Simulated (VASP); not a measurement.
The system is Ge2SbO3.

```xyz
6
Lattice="5.0912 0.0000 0.0000 0.0000 5.0912 0.0000 0.0000 0.0000 4.1177" Properties=species:S:1:pos:R:3 pbc="T T T"
Ge    0.0000    0.0000    2.0589
Ge    2.5456    2.5456    2.0589
Sb    0.0000    0.0000    0.0000
O     2.5456    2.5456    0.0000
O     0.0000    2.5456    2.0589
O     2.5456    0.0000    2.0589
```

The cell was generated, and may not be a known phase.

```yaml
Program: VASP 6.6.1
Task: relaxation of cell and atoms
Functional: PBE
Potentials_or_basis: VASP PAW PBE potentials, release 64 (Ge_d, Sb, O)
Cutoff: 600 eV
k_mesh: 4 × 4 × 4
Occupations: gaussian, width 0.1 eV
Spin: no spin polarisation
```

At the start: pressure 7.2 GPa; volume 17.79 Å³/atom.

**Question.** How do energy, volume and symmetry change on relaxing?

**Answer.** Over 9 steps the energy falls by 1196.7 meV/atom and the volume is 15.76 Å³/atom (-11.4 %); space group P4/mmm (No. 123, to 0.1 Å) before and after.

Step by step:
| step | energy change (eV) | largest force (eV/Å) | pressure (GPa) | volume (Å³) |
| --- | --- | --- | --- | --- |
| 1 | 0.0000 | 0.0000 | 7.23 | 106.73 |
| 2 | -5.7928 | 0.0000 | -12.84 | 114.21 |
| 3 | -6.0173 | 0.0000 | -13.48 | 114.52 |
| 4 | -6.1587 | 0.0000 | -13.70 | 114.68 |
| 5 | -6.1011 | 0.0000 | -13.67 | 114.62 |
| 6 | -6.7205 | 0.0000 | 8.21 | 90.32 |
| 7 | -7.0663 | 0.0000 | -2.79 | 98.14 |
| 8 | -7.1793 | 0.0000 | -0.55 | 94.91 |
| 9 | -7.1805 | 0.0000 | -0.31 | 94.58 |

Final structure:
```yaml
crystal:
  lattice:
    - [4.19013, 0.00000, 0.00000]
    - [0.00000, 4.19013, 0.00000]
    - [0.00000, 0.00000, 5.38675]
  atoms:
    - { symbol: Ge, position: [0.00000, 0.00000, 0.50000] }
    - { symbol: Ge, position: [0.50000, 0.50000, 0.50000] }
    - { symbol: Sb, position: [0.00000, 0.00000, 0.00000] }
    - { symbol: O, position: [0.50000, 0.50000, 0.00000] }
    - { symbol: O, position: [0.00000, 0.50000, 0.50000] }
    - { symbol: O, position: [0.50000, 0.00000, 0.50000] }
```

Caveat: the k points lie up to 0.37 Å⁻¹ apart in the final cell, too coarse for converged energies and pressures of a metal; a cell axis changed by over 15 % at a fixed basis, so the end point is rough; an odd number of electrons without spin polarisation forces a metal; a magnetic or distorted state may lie lower.

Run time: the PBE cell relaxation behind this (6 atoms in its input) took 5.1 min on one MPI rank of AMD EPYC 9R45 (Zen 5). The command was `mpirun -np 1 vasp_std > vasp.out`. The host was shared with other jobs, which can slow a run.
